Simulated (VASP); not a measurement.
Write the native input for VASP 6.6.1 that does the following.

```
Task                   : single point
Functional             : PBEsol
Dispersion             : D3(BJ)
Potentials or basis    : VASP PAW PBE potentials, release 64 (Pt, S)
Cutoff                 : 400 eV
k mesh                 : 9 × 9 × 1
Occupations            : gaussian, width 0.02 eV
Spin                   : no spin polarisation
Dipole correction      : yes
Further INCAR settings : ALGO = Normal; EDIFF = 1e-06; NBANDS = 18; NELMDL = -8
```

The structure of PtS2 lies in POSCAR:

```
PtS2
1.0
    3.4000000000      0.0000000000      0.0000000000
   -1.7000000000      2.9444863729      0.0000000000
    0.0000000000      0.0000000000     32.0000000000
Pt S
1 2
Direct
    0.0000000000      0.0000000000      0.5000000000
    0.3333333333      0.6666666667      0.5367968750
    0.6666666667      0.3333333333      0.4632031250
```

One way to write it, as run:

INCAR

```
PREC = Accurate ; ENCUT = 400
EDIFF = 1E-6 ; ISMEAR = 0
SIGMA = 0.02 ; LREAL = F
LASPH = T ; NELM = 120
ALGO = Normal ; ISIF = 2
LWAVE = F ; LCHARG = T
LDIPOL = T ; IDIPOL = 3
DIPOL = 0.5 0.5 0.500 ; GGA = PS
IVDW = 12 ; LELF = T
LVHAR = T ; LVACPOTAV = T
NBANDS = 18 ; GGA_COMPAT = F
NELMDL = -8
```

KPOINTS

```
Automatic mesh
0
Gamma
  9 9 1
```

Potentials or basis: VASP PAW PBE potentials, release 64 (Pt, S).

Run with:

```bash
$ cat potpaw_PBE.64/Pt/POTCAR potpaw_PBE.64/S/POTCAR > POTCAR
$ mpirun -np 1 vasp_std > vasp.out
```

Results of the run:

```json
{"Largest force": "1.889 eV/Å", "Band gap on the k mesh": "2.03 eV (least direct gap 2.12 eV)", "Dispersion energy per atom": "-0.222 eV", "Ionisation potential of the upper face": "6.30 eV"}
```

Caveat: the PAW data sets were made with another functional, which shifts forces and pressure a little; spin-orbit coupling is left out, which moves the levels of the heavy elements.

Run time: 2.1 min on 1 thread of Intel Xeon 8481C, with other jobs on the host, peak memory 0.34 GiB.
